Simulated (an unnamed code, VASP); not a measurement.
**One calculation of AlN, two programs**

INCAR

```
SYSTEM = AlN
PREC = Accurate ; ENCUT = 520
EDIFF = 1E-6 ; ISMEAR = 0
SIGMA = 0.05 ; LREAL = .FALSE.
LASPH = .TRUE. ; NELM = 60
ALGO = Normal ; ISIF = 2
LWAVE = .FALSE. ; LCHARG = .FALSE.
GGA = PE ; NBANDS = 16
```

Contents of KPOINTS:

```
regular mesh
0
G
  12 12 6
  0 0 0
```

File POSCAR:

```
AlN
1.0
    3.1302395629      0.0000000000      0.0000000000
   -1.5651197815      2.7108669814      0.0000000000
    0.0000000000      0.0000000000      5.0179796548
Al N
2 2
Direct
    0.3333333333      0.6666666667      0.0017287175
    0.6666666667      0.3333333333      0.5017287175
    0.4758598140      0.7710032920      0.3832712825
    0.6666666667      0.3333333333      0.8832712825
```

Input for the unnamed code:

```yaml
crystal:
  lattice:
    - [3.1302395629, 0.0, 0.0]
    - [-1.5651197815, 2.7108669814, 0.0]
    - [0.0, 0.0, 5.0179796548]
  atoms:
    - { symbol: Al, position: [0.3333333333, 0.6666666667, 0.0017287175] }
    - { symbol: Al, position: [0.6666666667, 0.3333333333, 0.5017287175] }
    - { symbol: "N", position: [0.475859814, 0.771003292, 0.3832712825] }
    - { symbol: "N", position: [0.6666666667, 0.3333333333, 0.8832712825] }
basis:
  ecutwfc: 420
kpoints:
  mp_grid: { grid: [12, 12, 6] }
hamiltonian:
  xc: pbe
scf:
  occupations: { method: gaussian, width: 0.05 }
output:
  forces: true
  stress: true
  eigenvalues: true
```

Alike in both runs: task single point; functional PBE; k mesh 12 × 12 × 6; occupations gaussian, width 0.05 eV; no spin polarisation.

```csv
,VASP,unnamed code
version,VASP 6.6.1,unnamed code
potentials or method,"VASP PAW PBE potentials, release 64 (Al, N)","scalar-relativistic, plane waves, PAW"
plane-wave cutoff (eV),520,420
valence electrons in the cell,16,16
```

The unnamed code gave:

| Item | Value |
| --- | --- |
| gap on the k mesh at the Fermi level (eV) | 3.34 |
| least direct gap on the mesh (eV) | 3.34 |
| pressure (GPa) | 7.6 |
| traceless stress, the component that is largest in VASP (GPa) | 14.70 |
| rms of the force components (eV/Å) | 2.160 |

Estimate VASP's values.

gap on the k mesh at the Fermi level (eV): 3.34; least direct gap on the mesh (eV): 3.34; pressure (GPa): 7.4; traceless stress, the component that is largest in VASP (GPa): 14.82; rms of the force components (eV/Å): 2.176.

Atom by atom the forces differ by 0.016 eV/Å (rms over components).

Time and hardware:

- unnamed code: 21 s of wall time on 1 thread of an Arm Neoverse V1, started by `dft run input.yaml --threads 1 --pin off --max-ram 2560MiB --backend cpu --events-out ev --progress --plain --runs-dir out`.

Each time is that of a single run on a host shared with other jobs, which can slow it. A run may also have computed things that aren't shown. The unnamed code was a development build.
